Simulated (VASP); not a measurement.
# Ba (Im-3m) in VASP: a series of runs, part 2 of 2

VASP 6.6.1. The steps go on from the part before.

**3. Single point, PBEsol**

INCAR

```
PREC = Accurate
ENCUT = 520
EDIFF = 1E-6
ISMEAR = -1
SIGMA = 0.1
LREAL = False
LASPH = True
NELM = 80
ALGO = Normal
ISIF = 2
LWAVE = False
LCHARG = True
GGA = PS
LELF = True
LVHAR = True
NBANDS = 11
```

KPOINTS

```
regular mesh
0
Gamma
  6 6 6
```

POSCAR

```
Ba
1.0
   -2.4436395255      2.4436395255      2.4436395255
    2.4436395255     -2.4436395255      2.4436395255
    2.4436395255      2.4436395255     -2.4436395255
Ba
1
Direct
    0.0000000000      0.0000000000      0.0000000000
```

Potentials or basis: VASP PAW PBE potentials, release 64 (Ba_sv).

The run is started by

```sh
$ cat potpaw_PBE.64/Ba_sv/POTCAR > POTCAR
$ mpirun -np 1 vasp_std > vasp.out
```

OUTCAR:

```text
PREC = Accurate
   ENCUT = 520
   EDIFF = 1E-6
   ISMEAR = -1
   LREAL = False
   LASPH = True
   NELM = 80
   ISIF = 2
   GGA = PS

 ion  position               nearest neighbor table
   1  0.000  0.000  0.000-

  LATTYP: Found a body centered cubic cell.
 ALAT       =     4.8872790510

  Lattice vectors:

 A1 = (  -2.4436395255,   2.4436395255,   2.4436395255)
[... 391 lines left out ...]
      8       6.5192      0.00000
      9       6.5192      0.00000
     10       6.8960      0.00000
     11       6.8960      0.00000

------------------------ aborting loop because EDIFF is reached ----------------------------------------

  FORCE on cell =-STRESS in cart. coord.  units (eV):
  Direction    XX          YY          ZZ          XY          YZ          ZX
  --------------------------------------------------------------------------------------
  -------------------------------------------------------------------------------------
  Total        0.0440760      0.0440760      0.0440760      0.0000000      0.0000000     -0.0000000
  in kB        1.2098766      1.2098766      1.2098766      0.0000000      0.0000000     -0.0000000
  external PRESSURE =       1.2098766 kB  Pullay stress =       0.0000000 kB

 VOLUME and BASIS-vectors are now :
 -----------------------------------------------------------------------------
  energy-cutoff  :      520.00
  volume of cell :       58.37
      direct lattice vectors                 reciprocal lattice vectors
    -2.443639526  2.443639526  2.443639526     0.000000000  0.204612830  0.204612830
     2.443639526 -2.443639526  2.443639526     0.204612830  0.000000000  0.204612830
     2.443639526  2.443639526 -2.443639526     0.204612830  0.204612830  0.000000000

 POSITION                                       TOTAL-FORCE (eV/Angst)
 -----------------------------------------------------------------------------------
      0.00000      0.00000      0.00000        -0.000000     -0.000000     -0.000000
 -----------------------------------------------------------------------------------
    total drift:                                0.000000      0.000000     -0.000000

  FREE ENERGIE OF THE ION-ELECTRON SYSTEM (eV)
  ---------------------------------------------------
  free  energy   TOTEN  =        -2.1641259438 eV

  energy  without entropy=       -2.1136339150  energy(sigma->0) =       -2.13887993
```

stdout:

```text
POSCAR found type information on POSCAR Ba
 POSCAR found :  1 types and       1 ions
 scaLAPACK will be used
 -----------------------------------------------------------------------------
|                                                                             |
|                                                                             |
|     You enforced a specific xc type in the INCAR file but a different       |
|     I HOPE YOU KNOW WHAT YOU ARE DOING!                                     |
|                                                                             |
 -----------------------------------------------------------------------------

 LDA part: xc-table for (Slater+PW92), standard interpolation
 POSCAR, INCAR and KPOINTS ok, starting setup
 FFT: planning ... GRIDC
 FFT: planning ... GRID_SOFT
 FFT: planning ... GRID
 WAVECAR not read
 entering main loop
```

Run time: 4.8 s. Hardware: 1 thread of Oxide Virtual Turin-like, shared host; peak memory 0.14 GiB.

Results:

* Free energy: -2.1641 eV
* Pressure: 0.1 GPa
* Band gap on the k mesh: zero (bands 5 and 6 overlap by 0.73 eV)

Caveat: the PAW data sets were made with another functional, which shifts forces and pressure a little; spin-orbit coupling is left out, which moves the levels of the heavy elements.

**4. Relaxation of volume and atoms at fixed shape, PBEsol**

This run uses another cell than the first one, of 62.99 Å³/atom.

INCAR

```
SYSTEM = Ba
ALGO = Normal
EDIFF = 1E-6
EDIFFG = -0.03
ENCUT = 600
GGA = PS
IBRION = 2
ISIF = 8
ISMEAR = -1
LASPH = .TRUE.
LCHARG = .FALSE.
LREAL = .FALSE.
LWAVE = .FALSE.
NELM = 60
NSW = 80
PREC = Accurate
SIGMA = 0.1
```

KPOINTS

```
k-points
0
G
  6 6 6
  0 0 0
```

POSCAR

```
Ba
1.0
   -2.5065000000      2.5065000000      2.5065000000
    2.5065000000     -2.5065000000      2.5065000000
    2.5065000000      2.5065000000     -2.5065000000
Ba
1
Direct
    0.0000000000      0.0000000000      0.0000000000
```

Potentials or basis: VASP PAW PBE potentials, release 64 (Ba_sv).

The run is started by

```sh
$ cat potpaw_PBE.64/Ba_sv/POTCAR > POTCAR
$ mpirun -np 1 vasp_std > vasp.out
```

OUTCAR:

```text
SYSTEM = Ba
   EDIFF = 1E-6
   EDIFFG = -0.03
   ENCUT = 600
   GGA = PS
   IBRION = 2
   ISIF = 8
   ISMEAR = -1
   LASPH = .TRUE.
   LREAL = .FALSE.
   NELM = 60
   NSW = 80
   PREC = Accurate

 ion  position               nearest neighbor table
   1  0.000  0.000  0.000-

  LATTYP: Found a body centered cubic cell.
 ALAT       =     5.0130000000

  Lattice vectors:

 A1 = (  -2.5065000000,   2.5065000000,   2.5065000000)
 A2 = (   2.5065000000,  -2.5065000000,   2.5065000000)
 A3 = (   2.5065000000,   2.5065000000,  -2.5065000000)

Analysis of symmetry for initial positions (statically):
=====================================================================
 Subroutine PRICEL returns:
[... 168 lines left out ...]
  -------------------------------------------------------------------------------------
  Total       -0.2130935     -0.2130935     -0.2130935      0.0000000      0.0000000     -0.0000000
  in kB       -5.4202294     -5.4202294     -5.4202294      0.0000000      0.0000000     -0.0000000
  external PRESSURE =      -5.4202294 kB  Pullay stress =       0.0000000 kB
[... 92 lines left out ...]
--------------------------------------- Ionic step        4  -------------------------------------------

 number of electron       9.9999999 magnetization

 Free energy of the ion-electron system (eV)
  ---------------------------------------------------
  ext. energy  EPLUGINS =         0.00000000
  ---------------------------------------------------
  free energy    TOTEN  =        -2.16437871 eV

  energy without entropy =       -2.11393741  energy(sigma->0) =       -2.13915806

 E-fermi :   1.7818     XC(G=0):  -7.7205

 val. band max:        1.7376370263   @ k =  -0.3333   0.3333   0.3333
 cond. band min:       1.8313761766   @ k =   0.3333   0.1667   0.1667
 fundamental gap:      0.0937391503
 Fermi energy:         1.7817939186

 k-point     1 :       0.0000    0.0000    0.0000
  band No.  band energies     occupation
      1     -26.9961      2.00000
      2     -11.8859      2.00000
      3     -11.8859      2.00000
      4     -11.8859      2.00000
      5      -1.0450      2.00000
      6       3.6372      0.00000
      7       3.6372      0.00000
      8       3.6372      0.00000
      9       5.1625      0.00000
[... 206 lines left out ...]
  FREE ENERGIE OF THE ION-ELECTRON SYSTEM (eV)
  ---------------------------------------------------
  free  energy   TOTEN  =        -2.1643787142 eV

  energy  without entropy=       -2.1139374079  energy(sigma->0) =       -2.13915806

 reached required accuracy - stopping structural energy minimisation
```

It took 18 s on 1 thread of Oxide Virtual Turin-like, shared host; peak memory 0.18 GiB.

What came out:

| Quantity | Value |
| --- | --- |
| Free energy | -2.1644 eV |
| Relaxed volume | 59.03 Å³/atom |
| Relaxed cell | a = 4.249 Å, b = 4.249 Å, c = 4.249 Å, α = 109.47°, β = 109.47°, γ = 109.47° |
| Space group after relaxing (to 0.1 Å) | Im-3m (No. 229) |
| Energy gained by relaxing | 6.9 meV/atom |
| Ionic steps | 4 |
| Pressure after relaxing | 0.0 GPa |
| Band gap on the k mesh | zero (bands 5 and 6 overlap by 0.71 eV) |

Step by step:
| step | energy change (eV) | largest force (eV/Å) | pressure (GPa) | volume (Å³) |
| --- | --- | --- | --- | --- |
| 1 | 0.0000 | 0.0000 | -0.54 | 62.99 |
| 2 | -0.0051 | 0.0000 | -0.31 | 61.07 |
| 3 | -0.0067 | 0.0000 | 0.10 | 58.43 |
| 4 | -0.0069 | 0.0000 | 0.02 | 59.03 |

Final structure:
```
CELL_PARAMETERS angstrom
-2.45289 2.45289 2.45289
2.45289 -2.45289 2.45289
2.45289 2.45289 -2.45289
ATOMIC_POSITIONS crystal
Ba 0.00000 0.00000 0.00000
```

Levels at points of the mesh, in eV from the Fermi level:
```tsv
k point	band 3	band 4	band 5	band 6	band 7	band 8
(0.00, 0.00, 0.00)	-13.67	-13.67	-2.83	1.86	1.86	1.86
(0.50, 0.00, 0.00)	-13.85	-13.67	-0.98	0.64	1.44	3.36
(0.50, 0.50, 0.50)	-14.06	-14.06	-0.66	-0.66	4.64	4.64
```

Caveat: the PAW data sets were made with another functional, which shifts forces and pressure a little; spin-orbit coupling is left out, which moves the levels of the heavy elements.

The gap in the log of VASP goes by the Fermi energy; the results here count the filled bands.